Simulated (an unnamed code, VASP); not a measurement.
Given: the input of a run of VASP 6.6.1 on CaF2.

Contents of INCAR:

```
SYSTEM = CaF2
PREC     = Accurate       ! precision mode
ENCUT    = 600            ! plane-wave cutoff, eV
EDIFF    = 1E-6           ! SCF threshold, eV
ISMEAR   = -1             ! smearing method
SIGMA    = 0.05           ! smearing width, eV
LREAL    = .FALSE.        ! projectors in reciprocal space
LASPH    = .TRUE.         ! aspherical terms in the spheres
NELM     = 120            ! most SCF steps
ALGO     = Normal         ! electronic algorithm
ISIF     = 2              ! what is computed and relaxed
LWAVE    = .FALSE.        ! write WAVECAR
LCHARG   = .FALSE.        ! write CHGCAR
NBANDS   = 19             ! bands
GGA_COMPAT= .FALSE.
```

File KPOINTS:

```
Automatic mesh
0
G
  7 7 9
  0 0 0
```

Contents of POSCAR:

```
CaF2
1.0
    3.7244073223      0.0000000000      0.0000000000
    0.0000000000      3.7244073223      0.0000000000
    0.0000000000      0.0000000000      3.0026055095
Ca F
1 2
Direct
    0.0000000000      0.0000000000      0.5000000000
    0.5000000000      0.0000000000      0.0000000000
    0.0000000000      0.5000000000      0.0000000000
```

Potentials or basis: VASP PAW LDA potentials, release 64 (Ca_sv, F).

Run with:

```console
$ cat potpaw_LDA.64/Ca_sv/POTCAR potpaw_LDA.64/F/POTCAR > POTCAR
$ mpirun -np 1 vasp_std > vasp.out
```

Q: Translate it to the unnamed code. Potentials there: unnamed-code PAW.

A: As run (the cutoff follows the program's own potentials):

File input.yaml:

```yaml
crystal:
  lattice:
    - [3.7244073223, 0.0, 0.0]
    - [0.0, 3.7244073223, 0.0]
    - [0.0, 0.0, 3.0026055095]
  atoms:
    - { symbol: Ca, position: [0.0, 0.0, 0.5] }
    - { symbol: F, position: [0.5, 0.0, 0.0] }
    - { symbol: F, position: [0.0, 0.5, 0.0] }
hamiltonian:
  xc: lda
  pseudopotentials: { kind: paw }
kpoints:
  mp_grid: { grid: [7, 7, 9] }
scf:
  occupations: { method: fermi_dirac, width: 0.05 }
output:
  forces: true
  stress: true
  eigenvalues: true
```

Potentials or basis: unnamed-code PAW.

Launch:

```console
$ dft run input.yaml --threads 1 --pin off --max-ram 3584MiB --backend cpu --events-out ev --progress --plain --runs-dir out
```

Both were run:

|  | VASP | unnamed code | unnamed code less VASP |
| --- | --- | --- | --- |
| gap on the k mesh at the Fermi level (eV) | 4.94 | 4.96 | +0.024 |
| least direct gap on the mesh (eV) | 5.50 | 5.52 | +0.023 |
| pressure (GPa) | -6.7 | -6.9 | -0.18 |
| traceless stress, the component that is largest in VASP (GPa) | -0.19 | -0.34 | -0.149 |

LDA's correlation is that of Perdew and Zunger in VASP and of Perdew and Wang (1992) in the unnamed code.

Noted on the unnamed code's run: odd divisions of the mesh miss points on the zone boundary, where band edges often lie, so the gap on the mesh can be too wide.

Cost of the runs:

- unnamed code: 1.9 s of wall time on 2 threads of an Intel Xeon at 2.7 GHz, started by `dft run input.yaml --threads 2 --pin off --max-ram 5632MiB --backend cpu --events-out ev --progress --plain --runs-dir out`.

Each run was timed once on a shared host, so it is rough. A time includes anything else that the run computed. The unnamed code was a development build. These times show the scale of the cost.
